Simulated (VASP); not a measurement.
The system is CoO.

```
Co O
1.0
     1.60222    0.92504    2.56647
    -1.60222    0.92504    2.56647
     0.00000   -1.85008    2.56647
Co O
1 1
Cartesian
  0.0000 0.0000 7.6915
  0.0000 0.0000 5.7824
```

Program: VASP 6.6.1. Alike in all runs: task single point; potentials or basis VASP PAW PBE potentials, release 64 (Co_sv, O); spin collinear, ferromagnetic start; cell as given; smearing fermi-dirac 0.05 eV.

Order these runs on this cell by their band gap on the k mesh, lowest first.
A. level r2SCAN; k mesh 10 × 10 × 10; cutoff (eV) 770
B. level PBEsol+U; U Co d U = 8.0 eV; k mesh 10 × 10 × 10; cutoff (eV) 700
C. level PBE-based screened hybrid with 25 % exact exchange; k mesh 5 × 5 × 5; cutoff (eV) 520; grid for exact exchange (PRECFOCK) Normal; share of exact exchange 0.25; screening parameter 0.3 1/Å

A (0.10 eV), B (0.82 eV), C (1.42 eV).

Caveats: some runs use coarse meshes; a cell with one magnetic atom can't hold antiferromagnetic order, which such compounds often take.

A k mesh can miss the band edges, odd and even meshes differently.

Timing: 3 timed runs behind this (inputs of 2 atoms) needed 5 to 51 min of wall time each, on one MPI rank of various AMD EPYC and Intel Xeon processors. Of these: PBEsol+U single point, 5 min; r2SCAN single point, 7.7 min. This isn't a like-for-like benchmark. The hosts were shared, so the times are rough.
